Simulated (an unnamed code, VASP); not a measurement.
## One calculation of HfZr2Se6, two programs

```
Zr Hf Se
1.0
     6.56357    0.00000    0.00000
    -3.28178    5.68421    0.00000
     0.00000    0.00000    6.94119
Zr Hf Se
2 1 6
Direct
  0.33333 0.66667 0.00000
  0.66667 0.33333 0.00000
  0.00000 0.00000 0.00000
  0.33114 0.00000 0.22779
  0.00000 0.33114 0.22779
  0.66886 0.66886 0.22779
  0.66886 0.00000 0.77221
  0.33114 0.33114 0.77221
  0.00000 0.66886 0.77221
```

Alike in both runs: task single point; functional PBEsol; k mesh 6 × 6 × 6; occupations gaussian, width 0.02 eV; no spin polarisation.

|  | VASP | unnamed code |
| --- | --- | --- |
| version | VASP 6.6.1 | unnamed code |
| potentials or method | VASP PAW PBE potentials, release 64 (Zr_sv, Hf_pv, Se) | scalar-relativistic, plane waves, PAW |
| plane-wave cutoff (eV) | 520 | 420 |
| valence electrons in the cell | 70 | 146 |

|  | VASP | unnamed code | unnamed code less VASP |
| --- | --- | --- | --- |
| gap on the k mesh at the Fermi level (eV) | 0.39 | 0.39 | -0.001 |
| least direct gap on the mesh (eV) | 1.16 | 1.17 | +0.001 |
| pressure (GPa) | -2.6 | -2.6 | -0.01 |
| traceless stress, the component that is largest in VASP (GPa) | 0.45 | 0.44 | -0.004 |
| rms of the force components (eV/Å) | 0.128 | 0.129 | +0.0009 |

VASP's potentials were made for PBE, not for PBEsol. Atom by atom the forces differ by 0.013 eV/Å (rms over components). With one functional, cell and mesh, what is left measures potentials, basis and numerics. VASP's potentials hold 70 valence electrons a cell and the unnamed code's 146, so a difference there can come from the potentials and not from the codes.

Spin-orbit coupling is off throughout.

How long it took:

|  | VASP | unnamed code |
| --- | --- | --- |
| wall time | not given | 95 s |
| run on | 1 core | 4 threads |
| processor | AMD EPYC 9R45 (Zen 5) | Arm Neoverse V1 |
| launch command | `mpirun -np 1 vasp_std > vasp.out` | `dft run input.yaml --threads 4 --pin off --max-ram 8192MiB --backend cpu --events-out ev --progress --plain --runs-dir out` |

Each run was timed once on a shared host, so it is rough. A run may also have computed things that aren't shown. The unnamed code was a development build.
